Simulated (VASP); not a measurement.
# Tm: single point with PBEsol

Crystal: Tm.

```xyz
2
Lattice="3.5375 0.0000 0.0000 -1.7688 3.0636 0.0000 0.0000 0.0000 5.5546" Properties=species:S:1:pos:R:3 pbc="T T T"
Tm    1.7688    1.0212    4.1659
Tm    0.0000    2.0424    1.3886
```

```yaml
Program: VASP 6.6.1
Task: single point
Functional: PBEsol
Potentials_or_basis: VASP PAW PBE potentials, release 64 (Tm)
Cutoff: 690 eV
k_mesh: 7 × 7 × 4
Occupations: fermi-dirac, width 0.05 eV
Spin: no spin polarisation
Dipole_correction: no
Second_try: not_converged
Further_INCAR_settings: ALGO = All; EDIFF = 1e-06; NBANDS = 30
```

- Pressure: 0.7 GPa
- Band gap on the k mesh: zero (bands 23 and 24 overlap by 0.15 eV)

Stress tensor (GPa, compression positive):
```
-0.24  0.00  0.00
 0.00 -0.24  0.00
 0.00  0.00  2.47
```

Levels at points of the mesh, in eV from the Fermi level:
```
           k point  band 20  band 21  band 22  band 23  band 24  band 25  band 26  band 27  band 28  band 29
(0.00, 0.00, 0.00)    -0.17    -0.09    -0.09    -0.06    -0.05     1.49     2.97     2.97     3.41     3.77
(0.00, 0.00, 0.50)    -0.08    -0.08    -0.08    -0.06    -0.06     1.97     1.97     2.87     2.87     2.87
```

Wall time 73 s on 4 MPI ranks on AMD EPYC 9R45 96-Core Processor (Zen 5) (shared host), peak memory 0.26 GiB a rank.

Caveat: the PAW data sets were made with another functional, which shifts forces and pressure a little; spin-orbit coupling is left out, which moves the levels of the heavy elements; semilocal functionals describe open f shells poorly, which spoils levels, moments and volumes. Spin polarisation is off, so any magnetic state and its effect on volume and gap are missing.
